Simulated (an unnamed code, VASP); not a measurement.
## Two plane-wave programs on GeSb3O2

File INCAR:

```
PREC = Accurate ; ENCUT = 600
EDIFF = 1E-7 ; ISMEAR = 0
SIGMA = 0.1 ; LREAL = False
LASPH = True ; NELM = 60
ALGO = Normal ; ISIF = 3
LWAVE = False ; LCHARG = False
GGA = PE ; IBRION = 2
NSW = 100 ; EDIFFG = -0.01
```

File KPOINTS:

```
regular mesh
0
Gamma
  12 12 4
```

POSCAR

```
GeSb3O2
1.0
    3.2493234990      0.0000000000      0.0000000000
    0.0000000000      3.2493234990      0.0000000000
    0.0000000000      0.0000000000     11.7943469533
Ge Sb O
1 3 2
Direct
    0.5000000000      0.5000000000      0.0926740121
    0.0000000000      0.0000000000      0.5742997522
    0.0000000000      0.0000000000      0.3101358020
    0.5000000000      0.5000000000      0.8533040556
    0.0000000000      0.0000000000      0.1214957708
    0.5000000000      0.5000000000      0.5480895673
```

Input for the unnamed code:

```yaml
crystal:
  lattice:
    - [3.249323499, 0.0, 0.0]
    - [0.0, 3.249323499, 0.0]
    - [0.0, 0.0, 11.7943469533]
  atoms:
    - { symbol: Ge, position: [0.5, 0.5, 0.0926740121] }
    - { symbol: Sb, position: [0.0, 0.0, 0.5742997522] }
    - { symbol: Sb, position: [0.0, 0.0, 0.310135802] }
    - { symbol: Sb, position: [0.5, 0.5, 0.8533040556] }
    - { symbol: O, position: [0.0, 0.0, 0.1214957708] }
    - { symbol: O, position: [0.5, 0.5, 0.5480895673] }
basis:
  ecutwfc: 420
kpoints:
  mp_grid: { grid: [12, 12, 4] }
hamiltonian:
  xc: pbe
scf:
  occupations: { method: gaussian, width: 0.1 }
output:
  forces: true
  stress: true
  eigenvalues: true
  write_density: true
  write_potential: true
  elf: true
  volumetric_format: npy
relax:
  adjacent_minimum: "off"
  f_tol: 0.01
  max_steps: 80
  cell: { stress_tol: 0.05 }
```

Change from the starting cell: species swapped into the Zr3TiCu2 type (P4mm, No. 99).

Alike in both runs: task relaxation of cell and atoms; functional PBE; k mesh 12 × 12 × 4; occupations gaussian, width 0.1 eV; no spin polarisation.

|  | VASP | unnamed code |
| --- | --- | --- |
| version | VASP 6.6.1 | unnamed code |
| potentials or method | VASP PAW PBE potentials, release 64 (Ge_d, Sb, O) | scalar-relativistic, plane waves, PAW |
| plane-wave cutoff (eV) | 600 | 420 |
| valence electrons in the cell | 41 | 71 |

```csv
,VASP,unnamed code,unnamed code less VASP
"gap on the k mesh at the Fermi level, each at its own relaxed structure (eV)",none,none,-
relaxed volume (Å³/atom),20.39,20.49,+0.097
relaxed length of the cell vector where the two differ most in proportion (Å),3.230,3.235,+0.0054
```

A gap of «none» marks a metal or a gap that the smearing closes. VASP's potentials hold 41 valence electrons a cell and the unnamed code's 71, so a difference there can come from the potentials and not from the codes.

Neither program's run includes spin-orbit coupling.

Time and hardware:

|  | unnamed code | VASP |
| --- | --- | --- |
| wall time | 5.8 min | not given |
| run on | 1 thread | 1 core |
| processor | Intel Xeon at 2.7 GHz | Intel Xeon 6975P-C (Granite Rapids) |
| launch command | `dft run input.yaml --threads 1 --pin off --max-ram 2560MiB --backend cpu --events-out ev --progress --plain --runs-dir out` | `mpirun -np 1 vasp_std > vasp.out` |

Each run was timed once on a host shared with other jobs, which can slow it. The unnamed code's time covers its whole relaxation, of 6 steps. The unnamed code was a development build. These times show the scale of the cost.
